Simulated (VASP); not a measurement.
# Hf2ZrGe3 (Cmcm) in VASP: further runs

The runs below take Hf2ZrGe3 through single point, relaxation of cell and atoms, with PBE.

Program: VASP 6.6.1. These are calculated values, not measurements. Logs are shortened: lines on timing, memory, paths and dates and some standing lists are left out, and cuts for length are marked.

### 1 The cell of the first run

Symmetry: Cmcm, No. 63, orthorhombic system. Conventional cell: a = 11.207 Å, b = 10.096 Å, c = 3.951 Å, α = 90.00°, β = 90.00°, γ = 90.00°. Within 4.0 Å of Zr (site symmetry m2m) lie 7 Ge at 2.73 to 2.99 Å and 6 Hf at 3.45 to 3.74 Å and 4 Zr at 3.53 to 3.95 Å. Within 4.0 Å of Hf (site symmetry m) lie 7 Ge at 2.73 to 2.98 Å and 3 Zr at 3.45 to 3.74 Å and 7 Hf at 3.45 to 3.95 Å. Within 3.5 Å of Ge (site symmetry m) lie 2 Ge at 2.62 Å and 4 Hf at 2.73 to 2.97 Å and 3 Zr at 2.79 to 2.99 Å. Ge (site symmetry m2m) has 2 Ge at 2.62 Å and 1 Zr at 2.73 Å and 6 Hf at 2.78 to 2.98 Å within 3.5 Å.

### 2 Single point, PBE

File INCAR:

```
SYSTEM = Hf2ZrGe3
PREC     = Accurate       ! precision mode
ENCUT    = 520            ! plane-wave cutoff, eV
EDIFF    = 1E-7           ! SCF threshold, eV
ISMEAR   = 0              ! smearing method
SIGMA    = 0.2            ! smearing width, eV
LREAL    = .False.        ! projectors in reciprocal space
LASPH    = .True.         ! aspherical terms in the spheres
NELM     = 60             ! most SCF steps
ALGO     = Normal         ! electronic algorithm
ISIF     = 2              ! what is computed and relaxed
LWAVE    = .False.        ! write WAVECAR
LCHARG   = .False.        ! write CHGCAR
GGA      = PE             ! functional
NBANDS   = 86             ! bands
```

File KPOINTS:

```
regular mesh
0
Gamma
  2 2 4
  0 0 0
```

File POSCAR:

```
Hf2ZrGe3
1.0
    5.6033590862     -5.0482490049      0.0000000000
    5.6033590862      5.0482490049      0.0000000000
    0.0000000000      0.0000000000      3.9509994415
Zr Hf Ge
2 4 6
Direct
    0.1447493906      0.8552506094      0.2500000000
    0.8552506094      0.1447493906      0.7500000000
    0.5217354593      0.8110804543      0.7500000000
    0.8110804543      0.5217354593      0.2500000000
    0.4782645407      0.1889195457      0.2500000000
    0.1889195457      0.4782645407      0.7500000000
    0.7468772636      0.9174772502      0.2500000000
    0.9174772502      0.7468772636      0.7500000000
    0.5852130722      0.4147869278      0.7500000000
    0.4147869278      0.5852130722      0.2500000000
    0.2531227364      0.0825227498      0.7500000000
    0.0825227498      0.2531227364      0.2500000000
```

Potentials or basis: VASP PAW PBE potentials, release 64 (Zr_sv, Hf_pv, Ge_d).

Run with:

```console
> cat potpaw_PBE.64/Zr_sv/POTCAR potpaw_PBE.64/Hf_pv/POTCAR potpaw_PBE.64/Ge_d/POTCAR > POTCAR
> mpirun -np 1 vasp_std > vasp.out
```

OUTCAR:

```text
SYSTEM = Hf2ZrGe3
   PREC = Accurate
   ENCUT = 520
   EDIFF = 1E-7
   ISMEAR = 0
   LREAL = .False.
   LASPH = .True.
   NELM = 60
   ISIF = 2
   GGA = PE

 ion  position               nearest neighbor table
   1  0.145  0.855  0.250-  10 2.73   8 2.79  11 2.79   8 2.79  11 2.79   7 2.99  12 2.99   3 3.45
                             6 3.45   6 3.45   3 3.45   2 3.53   2 3.53   5 3.74   4 3.74
   2  0.855  0.145  0.750-   9 2.73   7 2.79  12 2.79   7 2.79  12 2.79  11 2.99   8 2.99   4 3.45
                             5 3.45   5 3.45   4 3.45   1 3.53   1 3.53   3 3.74   6 3.74
   3  0.522  0.811  0.750-  11 2.73   7 2.78   7 2.78  10 2.78  10 2.78   8 2.97   9 2.98   1 3.45
                             1 3.45   5 3.45   5 3.45   4 3.53   4 3.53   6 3.73   2 3.74
   4  0.811  0.522  0.250-  12 2.73   8 2.78   8 2.78   9 2.78   9 2.78   7 2.97  10 2.98   2 3.45
                             2 3.45   6 3.45   6 3.45   3 3.53   3 3.53   5 3.73   1 3.74
   5  0.478  0.189  0.250-   7 2.73  11 2.78  11 2.78   9 2.78   9 2.78  12 2.97  10 2.98   2 3.45
                             2 3.45   3 3.45   3 3.45   6 3.53   6 3.53   4 3.73   1 3.74
   6  0.189  0.478  0.750-   8 2.73  12 2.78  12 2.78  10 2.78  10 2.78  11 2.97   9 2.98   1 3.45
                             1 3.45   4 3.45   4 3.45   5 3.53   5 3.53   3 3.73   2 3.74
   7  0.747  0.917  0.250-   8 2.62   8 2.62   5 2.73   3 2.78   3 2.78   2 2.79   2 2.79   4 2.97
                             1 2.99
   8  0.917  0.747  0.750-   7 2.62   7 2.62   6 2.73   4 2.78   4 2.78   1 2.79   1 2.79   3 2.97
                             2 2.99
   9  0.585  0.415  0.750-  10 2.62  10 2.62   2 2.73   4 2.78   4 2.78   5 2.78   5 2.78   3 2.98
                             6 2.98
  10  0.415  0.585  0.250-   9 2.62   9 2.62   1 2.73   3 2.78   3 2.78   6 2.78   6 2.78   5 2.98
                             4 2.98
  11  0.253  0.083  0.750-  12 2.62  12 2.62   3 2.73   5 2.78   5 2.78   1 2.79   1 2.79   6 2.97
                             2 2.99
  12  0.083  0.253  0.250-  11 2.62  11 2.62   4 2.73   6 2.78   6 2.78   2 2.79   2 2.79   5 2.97
                             1 2.99

  LATTYP: Found a base centered orthorhombic cell.
 ALAT       =    10.0964980098
 B/A-ratio  =     1.1099609153
 C/A-ratio  =     0.3913237479

  Lattice vectors:

 A1 = (  -5.6033590862,  -5.0482490049,   0.0000000000)
 A2 = (   5.6033590862,  -5.0482490049,   0.0000000000)
 A3 = (   0.0000000000,   0.0000000000,   3.9509994415)

Analysis of symmetry for initial positions (statically):
=====================================================================
 Subroutine PRICEL returns:
 Original cell was already a primitive cell.

 Routine SETGRP: Setting up the symmetry group for a
 base centered orthorhombic supercell.

 Subroutine GETGRP returns: Found  8 space group operations
 (whereof  4 operations were pure point group operations)
 out of a pool of  8 trial point group operations.

The static configuration has the point symmetry C_2h.
 The point group associated with its full space group is D_2h.

Analysis of symmetry for dynamics (positions and initial velocities):
=====================================================================
 Subroutine PRICEL returns:
 Original cell was already a primitive cell.

 Routine SETGRP: Setting up the symmetry group for a
 base centered orthorhombic supercell.

 Subroutine GETGRP returns: Found  8 space group operations
 (whereof  4 operations were pure point group operations)
 out of a pool of  8 trial point group operations.

The dynamic configuration has the point symmetry C_2h.
 The point group associated with its full space group is D_2h.

 Subroutine INISYM returns: Found  8 space group operations
 (whereof  4 operations are pure point group operations),
 and found     1 'primitive' translations

----------------------------------------------------------------------------------------

                                     Primitive cell

  volume of cell :     223.5250

  direct lattice vectors                    reciprocal lattice vectors
     5.603359086 -5.048249005  0.000000000     0.089232190 -0.099044243  0.000000000
     5.603359086  5.048249005  0.000000000     0.089232190  0.099044243  0.000000000
     0.000000000  0.000000000  3.950999442     0.000000000  0.000000000  0.253100517

  length of vectors
     7.542045549  7.542045549  3.950999442     0.133312211  0.133312211  0.253100517

  position of ions in fractional coordinates (direct lattice)
     0.144749391  0.855250609  0.250000000
     0.855250609  0.144749391  0.750000000
     0.521735459  0.811080454  0.750000000
     0.811080454  0.521735459  0.250000000
[... 39 lines left out ...]
  Length of vectors
     0.066656106  0.066656106  0.063275129

  Shift w.r.t. Gamma in fractional coordinates (k-lattice)
     0.000000000  0.000000000  0.000000000

 Subroutine IBZKPT returns following result:
 ===========================================

 Found      9 irreducible k-points:

 Following reciprocal coordinates:
            Coordinates               Weight
  0.000000  0.000000  0.000000      1.000000
  0.500000  0.000000  0.000000      2.000000
  0.500000  0.500000  0.000000      1.000000
  0.000000  0.000000  0.250000      2.000000
  0.500000  0.000000  0.250000      4.000000
  0.500000  0.500000  0.250000      2.000000
  0.000000  0.000000  0.500000      1.000000
  0.500000  0.000000  0.500000      2.000000
  0.500000  0.500000  0.500000      1.000000
   k-points           NKPTS =      9   k-points in BZ     NKDIM =      9   number of bands    NBANDS=     86
   number of dos      NEDOS =    301   number of ions     NIONS =     12
   total plane-waves  NPLWV =  94080
   dimension x,y,z NGX =    56 NGY =   56 NGZ =   30
   dimension x,y,z NGXF=   112 NGYF=  112 NGZF=   60
   ions per type =               2   4   6
   NGX,Y,Z   is equivalent  to a cutoff of  12.34, 12.34, 12.62 a.u.
   NGXF,Y,Z  is equivalent  to a cutoff of  24.69, 24.69, 25.25 a.u.
 SYSTEM =  Hf2ZrGe3
   PREC   = accura    normal or accurate (medium, high low for compatibility)
   ISTART =      0    job   : 0-new  1-cont  2-samecut
   ICHARG =      2    charge: 1-file 2-atom 10-const
   ISPIN  =      1    spin polarized calculation?
   LNONCOLLINEAR =      F non collinear calculations
   LSORBIT =      F    spin-orbit coupling
   LASPH  =      T    aspherical Exc in radial PAW
   ENCUT  =  520.0 eV  38.22 Ry    6.18 a.u.  14.02 14.02  7.35*2*pi/ulx,y,z
   NELM   =     60;   NELMIN=  2; NELMDL= -5     # of ELM steps
   EDIFF  = 0.1E-06   stopping-criterion for ELM
   LREAL  =      F    real-space projection
   EDIFFG = 0.1E-05   stopping-criterion for IOM
   NSW    =      0    number of steps for IOM
   IBRION =     -1    ionic relax: 0-MD 1-quasi-New 2-CG
   NFREE  =      0    steps in history (QN), initial steepest desc. (CG)
   ISIF   =      2    stress and relaxation
   ISYM   =      2    0-nonsym 1-usesym 2-fastsym
   POTIM  = 0.5000    time-step for ionic-motion
   TEBEG  =    0.0;   TEEND  =   0.0 temperature during run
   PSTRESS=    0.0 pullay stress
   NELECT =     148.0000    total number of electrons
   NUPDOWN=      -1.0000    fix difference up-down
   EMIN   =  10.00;   EMAX   =-10.00  energy-range for DOS
   EFERMI =   0.00;   METHOD = LEGACY
   ISMEAR =     0;   SIGMA  =   0.20  broadening in eV -4-tet -1-fermi 0-gaus
   EFERMI_NEDOS =   21; number of points for ismear=-14 and -15
   IALGO  =     38    algorithm
   IMIX   =      4    mixing-type and parameters
     AMIX     =   0.40;   BMIX     =  1.00
     AMIX_MAG =   1.60;   BMIX_MAG =  1.00
  volume/ion in A,a.u.               =      18.63       125.70
  Fermi-wavevector in a.u.,A,eV,Ry     =   1.426877  2.696407 27.701179  2.035979
  Thomas-Fermi vector in A             =   2.547107
   LORBIT       =      0    0 simple, 1 ext, 2 COOP (PROOUT), +10 PAW based schemes
   GGA     = PE    functional components
   LHFCALC =     F    Hartree Fock is set to
   AEXX    =    0.0000 exact exchange contribution
   IVDW    =     0    specifies the selected vdW correction
   LEPSILON=     F    determine dielectric tensor
   LRPA    =     F    only Hartree local field effects (RPA)
 non-spin polarized calculation
 Gauss-broadening in eV      SIGMA  =   0.20
  energy-cutoff  :      520.00
  volume of cell :      223.53
 maximum number of plane-waves:      6030
   NGX = 29   NGY = 29   NGZ = 15

 number of electron     148.0000060 magnetization

 Free energy of the ion-electron system (eV)
  ---------------------------------------------------
  ext. energy  EPLUGINS =         0.00000000
  ---------------------------------------------------
  free energy    TOTEN  =       -92.13990163 eV

  energy without entropy =      -92.06975816  energy(sigma->0) =      -92.10482990

 E-fermi :   7.6158     XC(G=0): -11.7514

 val. band max:        7.5403709082   @ k =   0.5000   0.5000   0.0000
 cond. band min:       7.7087259539   @ k =   0.0000   0.0000   0.2500
 fundamental gap:      0.1683550457
 Fermi energy:         7.6157655778

 k-point     1 :       0.0000    0.0000    0.0000
  band No.  band energies     occupation
      1     -41.3394      2.00000
      2     -41.3242      2.00000
      3     -23.4237      2.00000
      4     -23.3659      2.00000
      5     -23.3535      2.00000
      6     -23.3490      2.00000
[... 790 lines left out ...]
     85      10.4493      0.00000
     86      10.5070      0.00000

------------------------ aborting loop because EDIFF is reached ----------------------------------------

  FORCE on cell =-STRESS in cart. coord.  units (eV):
  Direction    XX          YY          ZZ          XY          YZ          ZX
  --------------------------------------------------------------------------------------
  -------------------------------------------------------------------------------------
  Total       -0.2399811      0.3511739     -0.3467671      0.0000000     -0.0000000      0.0000000
  in kB       -1.7201307      2.5171359     -2.4855486      0.0000000     -0.0000000      0.0000000
  external PRESSURE =      -0.5628478 kB  Pullay stress =       0.0000000 kB

 VOLUME and BASIS-vectors are now :
 -----------------------------------------------------------------------------
  energy-cutoff  :      520.00
  volume of cell :      223.53
      direct lattice vectors                 reciprocal lattice vectors
     5.603359086 -5.048249005  0.000000000     0.089232190 -0.099044243  0.000000000
     5.603359086  5.048249005  0.000000000     0.089232190  0.099044243  0.000000000
     0.000000000  0.000000000  3.950999442     0.000000000  0.000000000  0.253100517

 POSITION                                       TOTAL-FORCE (eV/Angst)
 -----------------------------------------------------------------------------------
      5.60336      3.58679      0.98775         0.000000      0.017268     -0.000000
      5.60336     -3.58679      2.96325         0.000000     -0.017268      0.000000
      7.46825      1.46069      2.96325         0.014240     -0.036226      0.000000
      7.46825     -1.46069      0.98775         0.014240      0.036226     -0.000000
      3.73847     -1.46069      0.98775        -0.014240      0.036226     -0.000000
      3.73847      1.46069      2.96325        -0.014240     -0.036226      0.000000
      9.32598      0.86123      0.98775        -0.039181      0.035481     -0.000000
      9.32598     -0.86123      2.96325        -0.039181     -0.035481     -0.000000
      5.60336     -0.86035      2.96325         0.000000     -0.021274      0.000000
      5.60336      0.86035      0.98775         0.000000      0.021274     -0.000000
      1.88074     -0.86123      2.96325         0.039181     -0.035481     -0.000000
      1.88074      0.86123      0.98775         0.039181      0.035481     -0.000000
 -----------------------------------------------------------------------------------
    total drift:                                0.000000     -0.000000      0.000000

  FREE ENERGIE OF THE ION-ELECTRON SYSTEM (eV)
  ---------------------------------------------------
  free  energy   TOTEN  =       -92.1399016325 eV

  energy  without entropy=      -92.0697581597  energy(sigma->0) =      -92.10482990
```

Run time: 5.8 min. Hardware: 1 thread of Intel Xeon 6975P-C (Granite Rapids), shared host; peak memory 0.36 GiB.

What came out:

| Quantity | Value |
| --- | --- |
| Free energy | -92.1399 eV |
| Pressure | -0.1 GPa |
| Largest force | 0.053 eV/Å |
| Band gap on the k mesh | zero (bands 74 and 75 overlap by 0.37 eV) |

Forces on the atoms (eV/Å):
```
Zr   0.000  0.017  0.000
Zr   0.000 -0.017  0.000
Hf   0.014 -0.036  0.000
Hf   0.014  0.036  0.000
Hf  -0.014  0.036  0.000
Hf  -0.014 -0.036  0.000
Ge  -0.039  0.035  0.000
Ge  -0.039 -0.035  0.000
Ge   0.000 -0.021  0.000
Ge   0.000  0.021  0.000
Ge   0.039 -0.035  0.000
Ge   0.039  0.035  0.000
```

Caveat: the k points lie up to 0.42 Å⁻¹ apart; spin-orbit coupling is left out, which moves the levels of the heavy elements.

### 3 Relaxation of cell and atoms, PBE

This run uses another cell than the first one, of 18.10 Å³/atom.

File INCAR:

```
ALGO = Normal
EDIFF = 1E-6
EDIFFG = -0.08
ENCUT = 600
GGA = PE
IBRION = 2
ISIF = 3
ISMEAR = 0
LASPH = True
LCHARG = False
LREAL = False
LWAVE = False
NELM = 100
NSW = 36
PREC = Accurate
SIGMA = 0.2
```

File KPOINTS:

```
k-points
0
Gamma
  2 2 4
```

File POSCAR:

```
Hf2ZrGe3
1.0
    5.7450000000     -5.0000000000      0.0000000000
    5.7450000000      5.0000000000      0.0000000000
    0.0000000000      0.0000000000      3.7800000000
Zr Hf Ge
2 4 6
Direct
    0.1400000000      0.8600000000      0.2500000000
    0.8600000000      0.1400000000      0.7500000000
    0.5266700000      0.8066700000      0.7500000000
    0.8066700000      0.5266700000      0.2500000000
    0.4733300000      0.1933300000      0.2500000000
    0.1933300000      0.4733300000      0.7500000000
    0.7583300000      0.9083300000      0.2500000000
    0.9083300000      0.7583300000      0.7500000000
    0.5750000000      0.4250000000      0.7500000000
    0.4250000000      0.5750000000      0.2500000000
    0.2416700000      0.0916700000      0.7500000000
    0.0916700000      0.2416700000      0.2500000000
```

Potentials or basis: VASP PAW PBE potentials, release 64 (Zr_sv, Hf_pv, Ge_d).

Run with:

```console
> cat potpaw_PBE.64/Zr_sv/POTCAR potpaw_PBE.64/Hf_pv/POTCAR potpaw_PBE.64/Ge_d/POTCAR > POTCAR
> mpirun -np 1 vasp_std > vasp.out
```

It took 30 min on 1 thread of Intel Xeon 6975P-C (Granite Rapids), shared host; peak memory 0.47 GiB.

Results (log left out):

| Item | Value |
| --- | --- |
| Free energy | -92.1398 eV |
| Relaxed volume | 18.60 Å³/atom |
| Relaxed cell | a = 7.540 Å, b = 7.540 Å, c = 3.947 Å, α = 90.00°, β = 90.00°, γ = 84.24° |
| Space group after relaxing (to 0.1 Å) | Cmcm (No. 63) |
| Energy gained by relaxing | 90.2 meV/atom |
| Ionic steps | 6 |
| Pressure after relaxing | 0.1 GPa |
| Largest force after relaxing | 0.069 eV/Å |
| Band gap on the k mesh | zero (bands 74 and 75 overlap by 0.36 eV) |

Forces on the atoms (eV/Å):
```
Zr   0.000  0.004  0.000
Zr   0.000 -0.004  0.000
Hf  -0.016  0.013  0.000
Hf  -0.016 -0.013  0.000
Hf   0.016 -0.013  0.000
Hf   0.016  0.013  0.000
Ge  -0.030  0.062  0.000
Ge  -0.030 -0.062  0.000
Ge   0.000 -0.056  0.000
Ge   0.000  0.056  0.000
Ge   0.030 -0.062  0.000
Ge   0.030  0.062  0.000
```

Stress tensor (GPa, compression positive):
```
 0.31  0.00  0.00
 0.00 -0.02  0.00
 0.00  0.00  0.04
```

The path:
| step | energy change (eV) | largest force (eV/Å) | pressure (GPa) | volume (Å³) |
| --- | --- | --- | --- | --- |
| 1 | 0.0000 | 2.0013 | 5.12 | 217.16 |
| 2 | -0.8113 | 0.1790 | -6.13 | 235.64 |
| 3 | -0.8971 | 0.4949 | -3.95 | 230.84 |
| 4 | -1.0304 | 0.3024 | 2.41 | 219.73 |
| 5 | -1.0713 | 0.1358 | 0.14 | 223.24 |
| 6 | -1.0824 | 0.0687 | 0.11 | 223.24 |

Final structure:
```
Zr Hf Ge
1.0
     5.59251   -5.05649    0.00000
     5.59251    5.05649    0.00000
     0.00000    0.00000    3.94725
Zr Hf Ge
2 4 6
Direct
  0.14505 0.85495 0.25000
  0.85495 0.14505 0.75000
  0.52222 0.81119 0.75000
  0.81119 0.52222 0.25000
  0.47778 0.18881 0.25000
  0.18881 0.47778 0.75000
  0.74705 0.91752 0.25000
  0.91752 0.74705 0.75000
  0.58494 0.41506 0.75000
  0.41506 0.58494 0.25000
  0.25295 0.08248 0.75000
  0.08248 0.25295 0.25000
```

Levels at points of the mesh, in eV from the Fermi level:
| k point | band 71 | band 72 | band 73 | band 74 | band 75 | band 76 | band 77 | band 78 |
| --- | --- | --- | --- | --- | --- | --- | --- | --- |
| (0.00, 0.00, 0.00) | -0.55 | -0.50 | -0.43 | -0.37 | -0.15 | 0.14 | 0.47 | 0.97 |
| (0.50, 0.00, 0.00) | -0.35 | -0.29 | -0.26 | -0.17 | 0.45 | 0.53 | 0.68 | 0.69 |
| (0.50, 0.50, 0.00) | -1.04 | -0.18 | -0.16 | -0.11 | -0.07 | 0.63 | 0.89 | 0.98 |
| (0.00, 0.00, 0.50) | -1.08 | -1.08 | -1.05 | -1.05 | 1.04 | 1.04 | 1.13 | 1.13 |
| (0.50, 0.00, 0.50) | -1.51 | -1.51 | -1.48 | -1.48 | 1.63 | 1.63 | 1.76 | 1.76 |
| (0.50, 0.50, 0.50) | -1.61 | -1.61 | -1.11 | -1.11 | 1.23 | 1.23 | 1.55 | 1.55 |

Caveat: the k points lie up to 0.42 Å⁻¹ apart in the final cell; spin-orbit coupling is left out, which moves the levels of the heavy elements; the relaxation stopped at a loose force limit of 0.08 eV/Å, so its end isn't a converged minimum.

The gap in the log of VASP goes by the Fermi energy; the results here count the filled bands.